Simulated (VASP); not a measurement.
Crystal: Ba2Ho3Te.

```xyz
6
Lattice="4.0234 0.0000 0.0000 -2.0117 3.4843 0.0000 0.0000 0.0000 15.9171" Properties=species:S:1:pos:R:3 pbc="T T T"
Ba    0.0000    2.3229   12.9939
Ba    2.0117    1.1614    2.9232
Ho    0.0000    2.3229    6.0541
Ho    2.0117    1.1614    9.8630
Ho    0.0000    0.0000    0.0000
Te    0.0000    0.0000    7.9585
```

The cell was generated, and may not be a known phase.

```yaml
Program: VASP 6.6.1
Task: relaxation of cell and atoms
Functional: PBE
Potentials_or_basis: VASP PAW PBE potentials, release 64 (Ba_sv, Ho_3, Te), 4f in core
Cutoff: 500 eV
k_mesh: 6 × 6 × 1
Occupations: gaussian, width 0.1 eV
Spin: no spin polarisation
```

At the start: pressure 0.9 GPa; volume 37.19 Å³/atom.

Question: Where does the relaxation end?

Answer: Over 9 steps the energy falls by 22.0 meV/atom and the volume is 38.52 Å³/atom (+3.6 %); space group P-3m1 (No. 164, to 0.1 Å) before and after.

Step by step:
| step | energy change (eV) | largest force (eV/Å) | pressure (GPa) | volume (Å³) |
| --- | --- | --- | --- | --- |
| 1 | 0.0000 | 0.0556 | 0.91 | 223.14 |
| 2 | -0.0775 | 0.0762 | 0.03 | 229.99 |
| 3 | -0.0937 | 0.1728 | -0.87 | 238.11 |
| 4 | -0.0972 | 0.1391 | -0.61 | 235.67 |
| 5 | -0.1225 | 0.1333 | -0.18 | 232.31 |
| 6 | -0.1242 | 0.1376 | -0.03 | 231.26 |
| 7 | -0.1264 | 0.1174 | 0.02 | 230.91 |
| 8 | -0.1302 | 0.0559 | 0.17 | 229.86 |
| 9 | -0.1318 | 0.0367 | 0.02 | 231.15 |

Final structure:
```cif
data_structure
_symmetry_space_group_name_H-M 'P 1'
_symmetry_Int_Tables_number 1
_cell_length_a 3.9642
_cell_length_b 3.9642
_cell_length_c 16.9845
_cell_angle_alpha 90.000
_cell_angle_beta 90.000
_cell_angle_gamma 120.000
_cell_volume 231.15
loop_
_atom_site_label
_atom_site_type_symbol
_atom_site_fract_x
_atom_site_fract_y
_atom_site_fract_z
_atom_site_occupancy
Ba1 Ba 0.33333 0.66667 0.81326 1
Ba2 Ba 0.66667 0.33333 0.18674 1
Ho1 Ho 0.33333 0.66667 0.38098 1
Ho2 Ho 0.66667 0.33333 0.61902 1
Ho3 Ho 0.00000 0.00000 0.00000 1
Te1 Te 0.00000 0.00000 0.50000 1
```

Caveat: the k points lie up to 0.37 Å⁻¹ apart in the final cell, too coarse for converged energies and pressures of a metal.

The PBE cell relaxation behind this (6 atoms in its input) took 8.9 min of wall time on one MPI rank of Intel Xeon Platinum 8488C (Sapphire Rapids). Command: `mpirun -np 1 vasp_std > vasp.out`. The host was shared with other jobs, which can slow a run.
